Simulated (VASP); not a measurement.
# TaN (P6_3mc) in VASP: single point with r2SCAN

Aim: the single point of TaN with r2SCAN.

Everything below comes from runs of VASP 6.6.1. Logs are shortened: lines on timing, memory, paths and dates and some standing lists are left out, and cuts for length are marked.

## (1) The cell of the first run

Symmetry: P6_3mc, No. 186, hexagonal system. The conventional cell has a = 3.134 Å, b = 3.134 Å, c = 6.089 Å, α = 90.00°, β = 90.00°, γ = 120.00°. Ta (site symmetry 3m) has 4 N at 1.96 to 2.11 Å within 2.6 Å. Within 2.6 Å of N (site symmetry 3m) lie 4 Ta at 1.96 to 2.11 Å.

## (2) Single point, r2SCAN

The input, POSCAR:

```
TaN
1.0
    3.1338393787      0.0000000000      0.0000000000
   -1.5669196894      2.7139845133      0.0000000000
    0.0000000000      0.0000000000      6.0892219066
Ta N
2 2
Direct
    0.3333333333      0.6666666667      0.0313700747
    0.6666666667      0.3333333333      0.5313700747
    0.3333333333      0.6666666667      0.3536299253
    0.6666666667      0.3333333333      0.8536299253
```

The input, INCAR.step1:

```
SYSTEM = TaN
  ALGO = Normal
  EDIFF = 1E-5
  ENCUT = 770
  GGA = PE
  GGA_COMPAT = .FALSE.
  ISMEAR = 0
  LASPH = .TRUE.
  LCHARG = .FALSE.
  LREAL = .FALSE.
  LWAVE = .TRUE.
  NBANDS = 26
  NELM = 120
  PREC = Accurate
  SIGMA = 0.01
```

The input, INCAR.step2:

```
SYSTEM = TaN
  ALGO = Normal
  EDIFF = 1E-6
  ENCUT = 770
  GGA_COMPAT = .FALSE.
  ISIF = 2
  ISMEAR = 0
  ISTART = 1
  LASPH = .TRUE.
  LCHARG = .FALSE.
  LMIXTAU = .TRUE.
  LREAL = .FALSE.
  LWAVE = .FALSE.
  METAGGA = R2SCAN
  NBANDS = 26
  NELM = 120
  PREC = Accurate
  SIGMA = 0.01
```

The input, KPOINTS:

```
k-points
0
G
  12 12 6
  0 0 0
```

Potentials or basis: VASP PAW PBE potentials, release 64 (Ta_sv_GW, N).

The run is started by

```console
cat potpaw_PBE.64/Ta_sv_GW/POTCAR potpaw_PBE.64/N/POTCAR > POTCAR
cp INCAR.step1 INCAR
mpirun -np 1 vasp_std > vasp.out
cp INCAR.step2 INCAR
mpirun -np 1 vasp_std > vasp.out
```

OUTCAR:

```text
SYSTEM = TaN
   EDIFF = 1E-6
   ENCUT = 770
   ISIF = 2
   ISMEAR = 0
   ISTART = 1
   LASPH = .TRUE.
   LREAL = .FALSE.
   METAGGA = R2SCAN
   NELM = 120
   PREC = Accurate

 ion  position               nearest neighbor table
   1  0.333  0.667  0.031-   3 1.96   4 2.11   4 2.11   4 2.11
   2  0.667  0.333  0.531-   4 1.96   3 2.11   3 2.11   3 2.11
   3  0.333  0.667  0.354-   1 1.96   2 2.11   2 2.11   2 2.11
   4  0.667  0.333  0.854-   2 1.96   1 2.11   1 2.11   1 2.11

  LATTYP: Found a hexagonal cell.
 ALAT       =     3.1338393787
 C/A-ratio  =     1.9430548828

  Lattice vectors:

 A1 = (   3.1338393787,   0.0000000000,   0.0000000000)
 A2 = (  -1.5669196894,   2.7139845133,   0.0000000000)
 A3 = (   0.0000000000,   0.0000000000,   6.0892219066)

Analysis of symmetry for initial positions (statically):
=====================================================================
 Subroutine PRICEL returns:
 Original cell was already a primitive cell.

 Routine SETGRP: Setting up the symmetry group for a
 hexagonal supercell.

 Subroutine GETGRP returns: Found 12 space group operations
 (whereof  6 operations were pure point group operations)
 out of a pool of 24 trial point group operations.

The static configuration has the point symmetry C_3v.
 The point group associated with its full space group is C_6v.

Analysis of symmetry for dynamics (positions and initial velocities):
=====================================================================
 Subroutine PRICEL returns:
 Original cell was already a primitive cell.

 Routine SETGRP: Setting up the symmetry group for a
 hexagonal supercell.

 Subroutine GETGRP returns: Found 12 space group operations
 (whereof  6 operations were pure point group operations)
 out of a pool of 24 trial point group operations.

The dynamic configuration has the point symmetry C_3v.
 The point group associated with its full space group is C_6v.

 Subroutine INISYM returns: Found 12 space group operations
 (whereof  6 operations are pure point group operations),
 and found     1 'primitive' translations

----------------------------------------------------------------------------------------

                                     Primitive cell

  volume of cell :      51.7900

  direct lattice vectors                    reciprocal lattice vectors
     3.133839379  0.000000000  0.000000000     0.319097401  0.184230970  0.000000000
    -1.566919689  2.713984513  0.000000000     0.000000000  0.368461940  0.000000000
     0.000000000  0.000000000  6.089221907     0.000000000  0.000000000  0.164224595

  length of vectors
     3.133839379  3.133839379  6.089221907     0.368461940  0.368461940  0.164224595

  position of ions in fractional coordinates (direct lattice)
     0.333333333  0.666666667  0.031370075
     0.666666667  0.333333333  0.531370075
     0.333333333  0.666666667  0.353629925
     0.666666667  0.333333333  0.853629925

  ion indices of the primitive-cell ions
   primitive index   ion index
                 1           1
                 2           2
                 3           3
                 4           4

----------------------------------------------------------------------------------------

 KPOINTS: k-points

Automatic generation of k-mesh.
 Grid dimensions read from file:
 generate k-points for:   12   12    6

 Generating k-lattice:

  Cartesian coordinates                     Fractional coordinates (reciprocal lattice)
     0.026591450  0.015352581  0.000000000     0.083333333  0.000000000  0.000000000
     0.000000000  0.030705162  0.000000000     0.000000000  0.083333333  0.000000000
     0.000000000  0.000000000  0.027370766     0.000000000  0.000000000  0.166666667

  Length of vectors
     0.030705162  0.030705162  0.027370766

  Shift w.r.t. Gamma in fractional coordinates (k-lattice)
     0.000000000  0.000000000  0.000000000

 Subroutine IBZKPT returns following result:
 ===========================================

 Found     76 irreducible k-points:

 Following reciprocal coordinates:
            Coordinates               Weight
  0.000000  0.000000  0.000000      1.000000
  0.083333  0.000000  0.000000      6.000000
  0.166667  0.000000  0.000000      6.000000
  0.250000  0.000000  0.000000      6.000000
  0.333333  0.000000  0.000000      6.000000
  0.416667  0.000000  0.000000      6.000000
[... 16 lines left out ...]
  0.250000  0.000000  0.166667     12.000000
  0.333333  0.000000  0.166667     12.000000
 [... further k-points ...]
   k-points           NKPTS =     76   k-points in BZ     NKDIM =     76   number of bands    NBANDS=     26
   number of dos      NEDOS =    301   number of ions     NIONS =      4
   total plane-waves  NPLWV =  43904
   dimension x,y,z NGX =    28 NGY =   28 NGZ =   56
   dimension x,y,z NGXF=    56 NGYF=   56 NGZF=  112
   ions per type =               2   2
   NGX,Y,Z   is equivalent  to a cutoff of  14.85, 14.85, 15.29 a.u.
   NGXF,Y,Z  is equivalent  to a cutoff of  29.71, 29.71, 30.58 a.u.
 SYSTEM =  TaN
   PREC   = accura    normal or accurate (medium, high low for compatibility)
   ISTART =      1    job   : 0-new  1-cont  2-samecut
   ICHARG =      0    charge: 1-file 2-atom 10-const
   ISPIN  =      1    spin polarized calculation?
   LNONCOLLINEAR =      F non collinear calculations
   LSORBIT =      F    spin-orbit coupling
   LASPH  =      T    aspherical Exc in radial PAW
   ENCUT  =  770.0 eV  56.59 Ry    7.52 a.u.   7.09  7.09 13.78*2*pi/ulx,y,z
   NELM   =    120;   NELMIN=  2; NELMDL=  0     # of ELM steps
   EDIFF  = 0.1E-05   stopping-criterion for ELM
   LREAL  =      F    real-space projection
   EDIFFG = 0.1E-04   stopping-criterion for IOM
   NSW    =      0    number of steps for IOM
   IBRION =     -1    ionic relax: 0-MD 1-quasi-New 2-CG
   NFREE  =      0    steps in history (QN), initial steepest desc. (CG)
   ISIF   =      2    stress and relaxation
   ISYM   =      2    0-nonsym 1-usesym 2-fastsym
   POTIM  = 0.5000    time-step for ionic-motion
   TEBEG  =    0.0;   TEEND  =   0.0 temperature during run
   PSTRESS=    0.0 pullay stress
   NELECT =      36.0000    total number of electrons
   NUPDOWN=      -1.0000    fix difference up-down
   EMIN   =  10.00;   EMAX   =-10.00  energy-range for DOS
   EFERMI =   0.00;   METHOD = LEGACY
   ISMEAR =     0;   SIGMA  =   0.01  broadening in eV -4-tet -1-fermi 0-gaus
   EFERMI_NEDOS =   21; number of points for ismear=-14 and -15
   IALGO  =     38    algorithm
   IMIX   =      4    mixing-type and parameters
     AMIX     =   0.40;   BMIX     =  1.00
     AMIX_MAG =   1.60;   BMIX_MAG =  1.00
  volume/ion in A,a.u.               =      12.95        87.37
  Fermi-wavevector in a.u.,A,eV,Ry     =   1.450197  2.740475 28.614027  2.103072
  Thomas-Fermi vector in A             =   2.567837
   LORBIT       =      0    0 simple, 1 ext, 2 COOP (PROOUT), +10 PAW based schemes
   METAGGA = R2SCAN    functional components
   LHFCALC =     F    Hartree Fock is set to
   AEXX    =    0.0000 exact exchange contribution
   IVDW    =     0    specifies the selected vdW correction
   LEPSILON=     F    determine dielectric tensor
   LRPA    =     F    only Hartree local field effects (RPA)
 non-spin polarized calculation
 Gauss-broadening in eV      SIGMA  =   0.01
  energy-cutoff  :      770.00
  volume of cell :       51.79
 maximum number of plane-waves:      2535
   NGX = 15   NGY = 15   NGZ = 27

 number of electron      36.0000001 magnetization

 Free energy of the ion-electron system (eV)
  ---------------------------------------------------
  ext. energy  EPLUGINS =         0.00000000
  ---------------------------------------------------
  free energy    TOTEN  =      -124.17929316 eV

  energy without entropy =     -124.17922173  energy(sigma->0) =     -124.17925744

 E-fermi :  10.0852     XC(G=0): -13.2960

 val. band max:       10.0821478427   @ k =   0.3333   0.2500   0.0000
 cond. band min:      10.1160281507   @ k =   0.0833   0.0000   0.1667
 fundamental gap:      0.0338803080
 Fermi energy:        10.0851934186

 k-point     1 :       0.0000    0.0000    0.0000
  band No.  band energies     occupation
      1     -60.7623      2.00000
      2     -60.7510      2.00000
      3     -26.9132      2.00000
      4     -26.5458      2.00000
      5     -26.2751      2.00000
      6     -26.2751      2.00000
[... 18 lines left out ...]
     25      15.5761      0.00000
     26      16.8874      0.00000

 k-point     2 :       0.0833    0.0000    0.0000
  band No.  band energies     occupation
      1     -60.7598      2.00000
      2     -60.7489      2.00000
      3     -26.9018      2.00000
      4     -26.5448      2.00000
      5     -26.3149      2.00000
      6     -26.2864      2.00000
[... 18 lines left out ...]
     25      16.0533      0.00000
     26      16.5398      0.00000

 k-point     3 :       0.1667    0.0000    0.0000
  band No.  band energies     occupation
      1     -60.7529      2.00000
      2     -60.7429      2.00000
      3     -26.8701      2.00000
      4     -26.5433      2.00000
      5     -26.4223      2.00000
      6     -26.3977      2.00000
[... 18 lines left out ...]
     25      16.1443      0.00000
     26      17.2160      0.00000

 k-point     4 :       0.2500    0.0000    0.0000
  band No.  band energies     occupation
      1     -60.7433      2.00000
      2     -60.7349      2.00000
      3     -26.8263      2.00000
      4     -26.5678      2.00000
      5     -26.5503      2.00000
      6     -26.5358      2.00000
[... 18 lines left out ...]
     25      15.9019      0.00000
     26      17.4919      0.00000
[... 496 lines left out ...]
      1     -60.7522      2.00000
      2     -60.7436      2.00000
      3     -26.8500      2.00000
      4     -26.5689      2.00000
      5     -26.4194      2.00000
      6     -26.3964      2.00000
[... 18 lines left out ...]
     25      15.8649      0.00000
     26      16.8406      0.00000

 k-point    23 :       0.2500    0.0000    0.1667
  band No.  band energies     occupation
      1     -60.7427      2.00000
      2     -60.7355      2.00000
      3     -26.8116      2.00000
      4     -26.5911      2.00000
      5     -26.5564      2.00000
      6     -26.5217      2.00000
[... 18 lines left out ...]
     25      15.7579      0.00000
     26      17.2371      0.00000

 k-point    24 :       0.3333    0.0000    0.1667
  band No.  band energies     occupation
      1     -60.7331      2.00000
      2     -60.7275      2.00000
      3     -26.7938      2.00000
      4     -26.7079      2.00000
      5     -26.6652      2.00000
      6     -26.5527      2.00000
[... 18 lines left out ...]
     25      16.0175      0.00000
     26      16.8216      0.00000

 [... further k-points ...]

------------------------ aborting loop because EDIFF is reached ----------------------------------------

  FORCE on cell =-STRESS in cart. coord.  units (eV):
  Direction    XX          YY          ZZ          XY          YZ          ZX
  --------------------------------------------------------------------------------------
  -------------------------------------------------------------------------------------
  Total       -0.0109715     -0.0109715      0.1933973      0.0000000     -0.0000000      0.0000000
  in kB       -0.3394144     -0.3394144      5.9829464      0.0000000     -0.0000000      0.0000000
  external PRESSURE =       1.7680392 kB  Pullay stress =       0.0000000 kB

 VOLUME and BASIS-vectors are now :
 -----------------------------------------------------------------------------
  energy-cutoff  :      770.00
  volume of cell :       51.79
      direct lattice vectors                 reciprocal lattice vectors
     3.133839379  0.000000000  0.000000000     0.319097401  0.184230970  0.000000000
    -1.566919689  2.713984513  0.000000000     0.000000000  0.368461940  0.000000000
     0.000000000  0.000000000  6.089221907     0.000000000  0.000000000  0.164224595

 POSITION                                       TOTAL-FORCE (eV/Angst)
 -----------------------------------------------------------------------------------
     -0.00000      1.80932      0.19102         0.000000      0.000000     -0.034725
      1.56692      0.90466      3.23563        -0.000000     -0.000000     -0.034725
     -0.00000      1.80932      2.15333        -0.000000      0.000000      0.034725
      1.56692      0.90466      5.19794        -0.000000     -0.000000      0.034725
 -----------------------------------------------------------------------------------
    total drift:                               -0.000001      0.000000      0.000662

  FREE ENERGIE OF THE ION-ELECTRON SYSTEM (eV)
  ---------------------------------------------------
  free  energy   TOTEN  =      -124.1792931555 eV

  energy  without entropy=     -124.1792217313  energy(sigma->0) =     -124.17925744
```

Run time: 20 min. Hardware: 1 thread of Intel Xeon Platinum 8375C at 2.90GHz (Ice Lake), shared host; peak memory 0.31 GiB.

What came out:

```yaml
Free_energy: -124.1793 eV
Pressure: 0.2 GPa
Largest_force: 0.035 eV/Å
Band_gap_on_the_k_mesh: zero (bands 18 and 19 overlap by 0.17 eV)
```

Forces in eV/Å, atoms in the order of the input:
```
Ta   0.000  0.000 -0.035
Ta   0.000  0.000 -0.035
N    0.000  0.000  0.035
N    0.000  0.000  0.035
```

Caveat: the PAW data sets were made with another functional, which shifts forces and pressure a little; spin-orbit coupling is left out, which moves the levels of the heavy elements.

The gap in the log of VASP goes by the Fermi energy; the results here count the filled bands.